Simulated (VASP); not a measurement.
The system is NbAl2N3.

```
Al Nb N
1.0
     3.54569    0.00000    0.00000
    -1.77285    3.07066    0.00000
     0.00000    0.00000    6.99928
Al Nb N
2 1 3
Direct
  0.33333 0.66667 0.75201
  0.33333 0.66667 0.24799
  0.66667 0.33333 0.50000
  0.66667 0.33333 0.00000
  0.00000 0.00000 0.50000
  0.00000 0.00000 0.00000
```

The cell was generated, and may not be a known phase.

| Property | Result |
| --- | --- |
| Program | VASP 6.6.1 |
| Task | relaxation of cell and atoms |
| Functional | PBE |
| Potentials or basis | VASP PAW PBE potentials, release 64 (Al, Nb_sv, N) |
| Cutoff | 600 eV |
| k mesh | 4 × 4 × 2 |
| Occupations | gaussian, width 0.15 eV |
| Spin | no spin polarisation |

At the start: pressure 0.0 GPa; volume 12.70 Å³/atom.

**Question.** How do energy, volume and symmetry change on relaxing?

**Answer.** Over 12 steps the energy falls by 443.8 meV/atom and the volume is 12.57 Å³/atom (-1.0 %); space group P-6m2 (No. 187, to 0.1 Å) before and after.

The path:
```csv
step,energy change (eV),largest force (eV/Å),pressure (GPa),volume (Å³)
1,0.0000,3.4857,0.03,76.21
2,-1.0976,3.0544,-3.23,76.23
3,-2.1880,3.4223,0.49,76.25
4,-2.3960,1.6784,-4.96,76.25
5,-2.6117,0.3446,-3.46,76.25
6,-2.6143,0.0178,-3.78,76.25
7,-2.5330,0.1349,9.84,71.58
8,-2.6573,0.0491,0.76,74.47
9,-2.6574,0.0499,0.86,74.44
10,-2.6614,0.1957,0.09,75.13
11,-2.6617,0.1443,0.25,74.98
12,-2.6630,0.0294,-0.35,75.41
```

Final structure:
```
Al Nb N
1.0
     3.45413    0.00000    0.00000
    -1.72706    2.99136    0.00000
     0.00000    0.00000    7.29786
Al Nb N
2 1 3
Direct
  0.33333 0.66667 0.82986
  0.33333 0.66667 0.17014
  0.66667 0.33333 0.50000
  0.66667 0.33333 0.00000
  0.00000 0.00000 0.50000
  0.00000 0.00000 0.00000
```

Caveat: the k points lie up to 0.53 Å⁻¹ apart in the final cell, too coarse for converged energies and pressures of a metal.

The PBE cell relaxation behind this (6 atoms in its input) took 5.3 min (wall time) on one MPI rank of Intel Xeon 8481C. Command: `mpirun -np 1 vasp_std > vasp.out`. The host was shared with other jobs, which can slow a run.
